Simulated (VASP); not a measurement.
# Si15BC16 (a cell with a defect) in VASP: electric field gradients with PBE

Aim: the electric field gradients of Si15BC16 (a cell with a defect) with PBE.

Program: VASP 6.6.1. These are calculated values, not measurements. Logs are shortened: lines on timing, memory, paths and dates and some standing lists are left out, and cuts for length are marked.

## 1. The cell of the first run

The cell holds a defect, 32 atoms: a = 6.152 Å, b = 6.152 Å, c = 10.096 Å, α = 90.00°, β = 90.00°, γ = 120.00°.

## 2. Electric field gradients, PBE

Input file INCAR:

```
SYSTEM = Si15BC16
ALGO = Normal
EDIFF = 1E-8
ENCUT = 520
GGA = PE
ISIF = 2
ISMEAR = -1
LASPH = .TRUE.
LCHARG = .FALSE.
LEFG = .TRUE.
LREAL = Auto
LWAVE = .FALSE.
NBANDS = 86
NELECT = 128.0
NELM = 80
PREC = Accurate
SIGMA = 0.01
```

Input file KPOINTS:

```
k-points
0
G
  4 4 2
  0 0 0
```

Input file POSCAR:

```
Si15BC16
1.0
    6.1520000000      0.0000000000      0.0000000000
   -3.0760000000      5.3277882840      0.0000000000
    0.0000000000      0.0000000000     10.0960000000
B Si C
1 15 16
Direct
    0.1666666666      0.3333333334      0.0000000000
    0.1666666666      0.3333333334      0.5000000000
    0.1666666666      0.8333333334      0.0000000000
    0.1666666666      0.8333333334      0.5000000000
    0.6666666666      0.3333333334      0.0000000000
    0.6666666666      0.3333333334      0.5000000000
    0.6666666666      0.8333333334      0.0000000000
    0.6666666666      0.8333333334      0.5000000000
    0.3333333334      0.1666666666      0.2500000000
    0.3333333334      0.1666666666      0.7500000000
    0.3333333334      0.6666666666      0.2500000000
    0.3333333334      0.6666666666      0.7500000000
    0.8333333334      0.1666666666      0.2500000000
    0.8333333334      0.1666666666      0.7500000000
    0.8333333334      0.6666666666      0.2500000000
    0.8333333334      0.6666666666      0.7500000000
    0.1666666666      0.3333333334      0.1925000000
    0.1666666666      0.3333333334      0.6925000000
    0.1666666666      0.8333333334      0.1925000000
    0.1666666666      0.8333333334      0.6925000000
    0.6666666666      0.3333333334      0.1925000000
    0.6666666666      0.3333333334      0.6925000000
    0.6666666666      0.8333333334      0.1925000000
    0.6666666666      0.8333333334      0.6925000000
    0.3333333334      0.1666666666      0.4425000000
    0.3333333334      0.1666666666      0.9425000000
    0.3333333334      0.6666666666      0.4425000000
    0.3333333334      0.6666666666      0.9425000000
    0.8333333334      0.1666666666      0.4425000000
    0.8333333334      0.1666666666      0.9425000000
    0.8333333334      0.6666666666      0.4425000000
    0.8333333334      0.6666666666      0.9425000000
```

Potentials or basis: VASP PAW PBE potentials, release 64 (B, Si, C).

The run is started by

```sh
$ cat potpaw_PBE.64/B/POTCAR potpaw_PBE.64/Si/POTCAR potpaw_PBE.64/C/POTCAR > POTCAR
$ mpirun -np 1 vasp_std > vasp.out
```

OUTCAR:

```text
SYSTEM = Si15BC16
   EDIFF = 1E-8
   ENCUT = 520
   GGA = PE
   ISIF = 2
   ISMEAR = -1
   LASPH = .TRUE.
   LREAL = Auto
   NELECT = 128.0
   NELM = 80
   PREC = Accurate

 ion  position               nearest neighbor table
   1  0.167  0.333  0.000-  28 1.87  30 1.87  26 1.87  17 1.94
   2  0.167  0.333  0.500-  27 1.87  29 1.87  25 1.87  18 1.94   4 3.08   8 3.08   4 3.08   8 3.08
                             6 3.08   6 3.08  12 3.09  11 3.09  14 3.09  13 3.09  10 3.09   9 3.09
   3  0.167  0.833  0.000-  26 1.87  32 1.87  28 1.87  19 1.94   5 3.08   5 3.08   7 3.08   7 3.08
                             9 3.09  10 3.09  15 3.09  16 3.09  11 3.09  12 3.09
   4  0.167  0.833  0.500-  25 1.87  31 1.87  27 1.87  20 1.94   2 3.08   6 3.08   2 3.08   6 3.08
                             8 3.08   8 3.08  10 3.09   9 3.09  16 3.09  15 3.09  12 3.09  11 3.09
   5  0.667  0.333  0.000-  32 1.87  26 1.87  30 1.87  21 1.94   3 3.08   7 3.08   7 3.08   3 3.08
                            15 3.09  16 3.09   9 3.09  10 3.09  13 3.09  14 3.09
   6  0.667  0.333  0.500-  31 1.87  25 1.87  29 1.87  22 1.94   4 3.08   8 3.08   8 3.08   4 3.08
                             2 3.08   2 3.08  16 3.09  15 3.09  10 3.09   9 3.09  14 3.09  13 3.09
   7  0.667  0.833  0.000-  30 1.87  28 1.87  32 1.87  23 1.94   5 3.08   5 3.08   3 3.08   3 3.08
                            13 3.09  14 3.09  11 3.09  12 3.09  15 3.09  16 3.09
   8  0.667  0.833  0.500-  29 1.87  27 1.87  31 1.87  24 1.94   2 3.08   6 3.08   6 3.08   2 3.08
                             4 3.08   4 3.08  14 3.09  13 3.09  12 3.09  11 3.09  16 3.09  15 3.09
   9  0.333  0.167  0.250-  19 1.87  21 1.87  17 1.87  25 1.94  11 3.08  15 3.08  11 3.08  15 3.08
                            13 3.08  13 3.08   3 3.09   4 3.09   5 3.09   6 3.09   2 3.09
[... 16 lines left out ...]
  19  0.167  0.833  0.193-   9 1.87  15 1.87  11 1.87   3 1.94
  20  0.167  0.833  0.693-  10 1.87  16 1.87  12 1.87   4 1.94
  21  0.667  0.333  0.193-  15 1.87   9 1.87  13 1.87   5 1.94
  22  0.667  0.333  0.693-  16 1.87  10 1.87  14 1.87   6 1.94
[... 8 lines left out ...]
  31  0.833  0.667  0.443-   6 1.87   4 1.87   8 1.87  15 1.94
  32  0.833  0.667  0.943-   5 1.87   3 1.87   7 1.87  16 1.94

  LATTYP: Found a hexagonal cell.
 ALAT       =     6.1520000000
 C/A-ratio  =     1.6410923277

  Lattice vectors:

 A1 = (   6.1520000000,   0.0000000000,   0.0000000000)
 A2 = (  -3.0760000000,   5.3277882840,   0.0000000000)
 A3 = (   0.0000000000,   0.0000000000,  10.0960000000)

Analysis of symmetry for initial positions (statically):
=====================================================================
 Subroutine PRICEL returns:
 Original cell was already a primitive cell.

 Routine SETGRP: Setting up the symmetry group for a
 hexagonal supercell.

 Subroutine GETGRP returns: Found  6 space group operations
 (whereof  2 operations were pure point group operations)
 out of a pool of 24 trial point group operations.

The static configuration has the point symmetry C_1h.
 The point group associated with its full space group is C_3v.

Analysis of symmetry for dynamics (positions and initial velocities):
=====================================================================
 Subroutine PRICEL returns:
 Original cell was already a primitive cell.

 Routine SETGRP: Setting up the symmetry group for a
 hexagonal supercell.

 Subroutine GETGRP returns: Found  6 space group operations
 (whereof  2 operations were pure point group operations)
 out of a pool of 24 trial point group operations.

The dynamic configuration has the point symmetry C_1h.
 The point group associated with its full space group is C_3v.

 Subroutine INISYM returns: Found  6 space group operations
 (whereof  2 operations are pure point group operations),
 and found     1 'primitive' translations

----------------------------------------------------------------------------------------

                                     Primitive cell

  volume of cell :     330.9121

  direct lattice vectors                    reciprocal lattice vectors
     6.152000000  0.000000000  0.000000000     0.162548765  0.093847573  0.000000000
    -3.076000000  5.327788284  0.000000000     0.000000000  0.187695146  0.000000000
     0.000000000  0.000000000 10.096000000     0.000000000  0.000000000  0.099049128

  length of vectors
     6.152000000  6.152000000 10.096000000     0.187695146  0.187695146  0.099049128

  position of ions in fractional coordinates (direct lattice)
     0.166666667  0.333333333  0.000000000
     0.166666667  0.333333333  0.500000000
     0.166666667  0.833333333  0.000000000
     0.166666667  0.833333333  0.500000000
     0.666666667  0.333333333  0.000000000
     0.666666667  0.333333333  0.500000000
[... 24 lines left out ...]
     0.833333333  0.666666667  0.442500000
     0.833333333  0.666666667  0.942500000

  ion indices of the primitive-cell ions
   primitive index   ion index
                 1           1
                 2           2
[... 91 lines left out ...]
   ISIF   =      2    stress and relaxation
   ISYM   =      2    0-nonsym 1-usesym 2-fastsym
   POTIM  = 0.5000    time-step for ionic-motion
   TEBEG  =    0.0;   TEEND  =   0.0 temperature during run
   PSTRESS=    0.0 pullay stress
   NELECT =     128.0000    total number of electrons
   NUPDOWN=      -1.0000    fix difference up-down
   EMIN   =  10.00;   EMAX   =-10.00  energy-range for DOS
   EFERMI =   0.00;   METHOD = LEGACY
   ISMEAR =    -1;   SIGMA  =   0.01  broadening in eV -4-tet -1-fermi 0-gaus
   EFERMI_NEDOS =   21; number of points for ismear=-14 and -15
   IALGO  =     38    algorithm
   IMIX   =      4    mixing-type and parameters
     AMIX     =   0.40;   BMIX     =  1.00
     AMIX_MAG =   1.60;   BMIX_MAG =  1.00
  volume/ion in A,a.u.               =      10.34        69.78
  Fermi-wavevector in a.u.,A,eV,Ry     =   1.192817  2.254098 19.358549  1.422813
  Thomas-Fermi vector in A             =   2.328847
   LORBIT       =      0    0 simple, 1 ext, 2 COOP (PROOUT), +10 PAW based schemes
   GGA     = PE    functional components
   LHFCALC =     F    Hartree Fock is set to
   AEXX    =    0.0000 exact exchange contribution
   IVDW    =     0    specifies the selected vdW correction
   LEPSILON=     F    determine dielectric tensor
   LRPA    =     F    only Hartree local field effects (RPA)
 non-spin polarized calculation
  energy-cutoff  :      520.00
  volume of cell :      330.91
 maximum number of plane-waves:      8977
 NGX is ok and might be reduce to    48

 number of electron     128.0000001 magnetization

 Free energy of the ion-electron system (eV)
  ---------------------------------------------------
  ext. energy  EPLUGINS =         0.00000000
  ---------------------------------------------------
  free energy    TOTEN  =      -231.05481426 eV

  energy without entropy =     -231.05481426  energy(sigma->0) =     -231.05481426

 E-fermi :   8.4873     XC(G=0): -11.3226

 val. band max:        8.2036823700   @ k =   0.0000   0.0000   0.0000
 cond. band min:      10.5323175455   @ k =   0.0000   0.0000   0.0000
 fundamental gap:      2.3286351755
 Fermi energy:         8.4873257551

 k-point     1 :       0.0000    0.0000    0.0000
  band No.  band energies     occupation
      1      -7.6976      2.00000
      2      -6.5202      2.00000
      3      -6.2354      2.00000
      4      -4.4083      2.00000
      5      -4.4083      2.00000
      6      -4.3401      2.00000
[... 621 lines left out ...]
     75      13.3921      0.00000
     76      13.4701      0.00000
 [bands above 76 left out]

------------------------ aborting loop because EDIFF is reached ----------------------------------------

  FORCE on cell =-STRESS in cart. coord.  units (eV):
  Direction    XX          YY          ZZ          XY          YZ          ZX
  --------------------------------------------------------------------------------------
  -------------------------------------------------------------------------------------
  Total       14.0279906     14.0279906      6.1019476     -0.0000000     -0.0000000     -0.0000000
  in kB       67.9193347     67.9193346     29.5438049     -0.0000000     -0.0000000     -0.0000000
  external PRESSURE =      55.1274914 kB  Pullay stress =       0.0000000 kB

 VOLUME and BASIS-vectors are now :
 -----------------------------------------------------------------------------
  energy-cutoff  :      520.00
  volume of cell :      330.91
      direct lattice vectors                 reciprocal lattice vectors
     6.152000000  0.000000000  0.000000000     0.162548765  0.093847573  0.000000000
    -3.076000000  5.327788284  0.000000000     0.000000000  0.187695146  0.000000000
     0.000000000  0.000000000 10.096000000     0.000000000  0.000000000  0.099049128

 POSITION                                       TOTAL-FORCE (eV/Angst)
 -----------------------------------------------------------------------------------
     -0.00000      1.77593      0.00000         0.000000      0.000000      0.117087
     -0.00000      1.77593      5.04800         0.000000      0.000000      0.854109
     -1.53800      4.43982      0.00000         0.312924      0.180667      0.341983
     -1.53800      4.43982      5.04800         0.032702      0.018881      0.902539
      3.07600      1.77593      0.00000         0.000000     -0.361333      0.341983
      3.07600      1.77593      5.04800         0.000000     -0.037761      0.902539
[... 24 lines left out ...]
      3.07600      3.55186      4.46748         0.000000      0.000000     -0.773670
      3.07600      3.55186      9.51548         0.000000      0.000000     -0.711194
 -----------------------------------------------------------------------------------
    total drift:                                0.000000      0.000001     -0.260363

  FREE ENERGIE OF THE ION-ELECTRON SYSTEM (eV)
  ---------------------------------------------------
  free  energy   TOTEN  =      -231.0548142584 eV

  energy  without entropy=     -231.0548142584  energy(sigma->0) =     -231.05481426

 Electric field gradients (V/A^2)
---------------------------------------------------------------------
 ion       V_xx      V_yy      V_zz      V_xy      V_xz      V_yz
---------------------------------------------------------------------
   1      -2.566    -2.566     5.131     0.000     0.000    -0.000
   2      -6.791    -6.791    13.582    -0.000     0.000    -0.000
   3     -10.533   -14.961    25.494     3.835     2.652     1.531
   4      -7.182    -7.351    14.532     0.146     0.218     0.126
   5     -17.175    -8.319    25.494    -0.000     0.000    -3.062
   6      -7.435    -7.098    14.532    -0.000     0.000    -0.252
[... 24 lines left out ...]
  31      -0.681    -0.681     1.361    -0.000     0.000    -0.000
  32      -3.143    -3.143     6.286    -0.000     0.000    -0.000
---------------------------------------------------------------------

 Electric field gradients after diagonalization (V/A^2)
 (convention: |V_zz| > |V_xx| > |V_yy|)
----------------------------------------------------------------------
 ion       V_xx      V_yy      V_zz     asymmetry (V_yy - V_xx)/ V_zz
----------------------------------------------------------------------
   1      -2.566    -2.566     5.131       0.000
   2      -6.791    -6.791    13.582       0.000
   3     -17.175    -8.594    25.769       0.333
   4      -7.435    -7.100    14.535       0.023
   5     -17.175    -8.594    25.769       0.333
   6      -7.435    -7.100    14.535       0.023
[... 24 lines left out ...]
  31      -0.681    -0.681     1.361       0.000
  32      -3.143    -3.143     6.286       0.000
----------------------------------------------------------------------

           NMR quadrupolar parameters

 Cq : quadrupolar parameter    Cq=e*Q*V_zz/h
 eta: asymmetry parameters     (V_yy - V_xx)/ V_zz
 Q  : nuclear electric quadrupole moment in mb (millibarn)
----------------------------------------------------------------------
 ion       Cq(MHz)       eta       Q (mb)
----------------------------------------------------------------------
   1       0.012       0.000       1.000
   2       0.033       0.000       1.000
   3       0.062       0.333       1.000
   4       0.035       0.023       1.000
   5       0.062       0.333       1.000
   6       0.035       0.023       1.000
[... 24 lines left out ...]
  31       0.003       0.000       1.000
  32       0.015       0.000       1.000
----------------------------------------------------------------------
```

Run time: 11 min. Hardware: 1 thread of Intel Xeon Platinum 8259CL at 2.50GHz (Skylake/Cascade Lake), shared host; peak memory 0.5 GiB.

Results:

```yaml
Free_energy: -231.0548 eV
Largest_force: 1.975 eV/Å
Largest_electric_field_gradient_by_atom: B +5.1; Si +13.6, +25.8, +14.5, +24.4, +5.1, +21.0, +13.2 (each value once); C +7.9, +2.8, -2.0, +3.2, +0.9, -6.8, +1.4, +6.3 (each value once) V/Å²
```

Forces in eV/Å, atoms in the order of the input:
```
B    0.000  0.000  0.117
Si   0.000  0.000  0.854
Si   0.313  0.181  0.342
Si   0.033  0.019  0.903
Si   0.000 -0.361  0.342
Si   0.000 -0.038  0.903
Si  -0.313  0.181  0.342
Si  -0.033  0.019  0.903
Si  -0.473  0.273  0.096
Si  -0.152  0.088  1.683
Si   0.000 -0.546  0.096
Si   0.000 -0.175  1.683
Si   0.473  0.273  0.096
Si   0.152  0.088  1.683
Si   0.000  0.000  0.464
Si   0.000  0.000  1.149
C    0.000  0.000 -1.584
C    0.000  0.000 -1.228
C   -0.032 -0.019 -0.422
C   -0.058 -0.033 -1.195
C    0.000  0.037 -0.422
C    0.000  0.067 -1.195
C    0.032 -0.019 -0.422
C    0.058 -0.033 -1.195
C    0.088 -0.051 -0.675
C   -1.704  0.984 -0.161
C    0.000  0.101 -0.675
C    0.000 -1.968 -0.161
C   -0.088 -0.051 -0.675
C    1.704  0.984 -0.161
C    0.000  0.000 -0.774
C    0.000  0.000 -0.711
```

Electric field gradients, principal values (V/Å²):
```csv
atom,least,middle,greatest (by size)
1 B,-2.566,-2.566,5.131
2 Si,-6.791,-6.791,13.582
3 Si,-8.594,-17.175,25.769
4 Si,-7.100,-7.435,14.535
5 Si,-8.594,-17.175,25.769
6 Si,-7.100,-7.435,14.535
7 Si,-8.594,-17.175,25.769
8 Si,-7.100,-7.435,14.535
9 Si,-7.488,-16.898,24.386
10 Si,-1.880,-3.247,5.127
11 Si,-7.488,-16.898,24.386
12 Si,-1.880,-3.247,5.127
13 Si,-7.488,-16.898,24.386
14 Si,-1.880,-3.247,5.127
15 Si,-10.519,-10.520,21.039
16 Si,-6.610,-6.610,13.220
17 C,-3.925,-3.925,7.851
18 C,-1.410,-1.411,2.821
19 C,0.158,1.828,-1.986
20 C,-1.054,-2.114,3.169
21 C,0.158,1.828,-1.986
22 C,-1.054,-2.114,3.169
23 C,0.158,1.828,-1.986
24 C,-1.054,-2.115,3.169
25 C,-0.202,-0.731,0.933
26 C,0.102,6.693,-6.794
27 C,-0.201,-0.732,0.933
28 C,0.101,6.693,-6.794
29 C,-0.201,-0.732,0.933
30 C,0.101,6.693,-6.794
31 C,-0.681,-0.681,1.361
32 C,-3.143,-3.143,6.286
```

Caveat: the cell carries a net charge on a neutralising background, which shifts energy and pressure; the cell is charged against a uniform background, so pressure and absolute levels hang on convention; without QUAD_EFG the Cq values of the log hold for a quadrupole moment of 1 mb, not for the nuclei.
